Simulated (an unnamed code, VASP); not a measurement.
# Hf2Cu in VASP and in the unnamed code

```
Hf Cu
1.0
    -1.58475    1.58475    5.45532
     1.58475   -1.58475    5.45532
     1.58475    1.58475   -5.45532
Hf Cu
2 1
Direct
  0.34000 0.34000 0.00000
  0.66000 0.66000 0.00000
  0.00000 0.00000 0.00000
```

Change from the starting cell: zz strain of -2 %.

Alike in both runs: task electric field gradients; functional PBEsol; k mesh 16 × 16 × 16; occupations fermi-dirac, width 0.03 eV; no spin polarisation.

```csv
,VASP,unnamed code
version,VASP 6.6.1,unnamed code
potentials or method,"VASP PAW PBE potentials, release 64 (Hf_pv, Cu), cutoff 520 eV","all-electron PAW with datasets made for the crystal, scalar-relativistic"
```

```tsv
	VASP	unnamed code	unnamed code less VASP
pressure (GPa)	-1.0	-0.6	+0.36
traceless stress, the component that is largest in VASP (GPa)	1.29	1.29	-0.005
rms of the force components (eV/Å)	0.365	0.383	+0.0171
size of Vzz on the site where it differs most (V/Å²)	18.4	20.8	+2.34
```

VASP's potentials were made for PBE, not for PBEsol. Atom by atom the forces differ by 0.017 eV/Å (rms over components). The unnamed code ran all-electron here, and VASP with PAW potentials.

Spin-orbit coupling is off throughout.

Cost of the runs:

|  | VASP | unnamed code |
| --- | --- | --- |
| wall time | not given | 150 s |
| run on | 1 core | 1 thread |
| processor | Intel Xeon 8481C | Intel Xeon 6975P-C (Granite Rapids) |
| launch command | `mpirun -np 1 vasp_std > vasp.out` | `dft run input.yaml --threads 1 --pin off --max-ram 4096MiB --backend cpu --events-out ev --progress --plain --runs-dir out` |

Each run was timed once on a shared host, so it is rough. A time includes anything else that the run computed. The unnamed code was a development build. These times show the scale of the cost.
